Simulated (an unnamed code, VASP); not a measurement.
# One calculation of Sn3S5, two programs

```
Sn S
1.0
     3.63122    2.09649    4.57693
    -3.63122    2.09649    4.57693
     0.00000   -4.19297    4.57693
Sn S
3 5
Cartesian
  1.4881 0.0000 6.8654
  -0.7441 1.2888 6.8654
  -0.7441 -1.2888 6.8654
  -3.5872 0.0000 6.8654
  1.7936 -3.1066 6.8654
  1.7936 3.1066 6.8654
  0.0000 0.0000 5.6958
  0.0000 0.0000 8.0350
```

Alike in both runs: task relaxation of cell and atoms; functional PBE; k mesh 3 × 3 × 3; occupations gaussian, width 0.2 eV; no spin polarisation.

|  | VASP | unnamed code |
| --- | --- | --- |
| version | VASP 6.6.1 | unnamed code |
| potentials or method | VASP PAW PBE potentials, release 64 (Sn_d, S), cutoff 600 eV | scalar-relativistic, plane waves, PAW |
| valence electrons in the cell | 72 | 72 |

|  | VASP | unnamed code | unnamed code less VASP |
| --- | --- | --- | --- |
| gap on the k mesh at the Fermi level, each at its own relaxed structure (eV) | none | none | - |
| relaxed volume (Å³/atom) | 33.82 | 33.21 | -0.614 |
| relaxed cell length with the largest relative difference (Å) | 6.994 | 6.914 | -0.0800 |

A gap of «none» marks a metal or a gap that the smearing closes.

The k mesh is coarse, so the values compare programs but aren't converged. Noted on VASP's run: the volume moved by over 15 %.

Cost of the runs:

- unnamed code: 56 s of wall time on 1 thread of an Intel Xeon Platinum 8259CL (Skylake/Cascade Lake), started by `dft run input.yaml --threads 1 --pin off --max-ram 2560MiB --backend cpu --events-out ev --progress --plain --runs-dir out`.

Each run was timed once on a host shared with other jobs, which can slow it. The unnamed code's time covers its whole relaxation, of 9 steps. The unnamed code was a development build. These times show the scale of the cost.
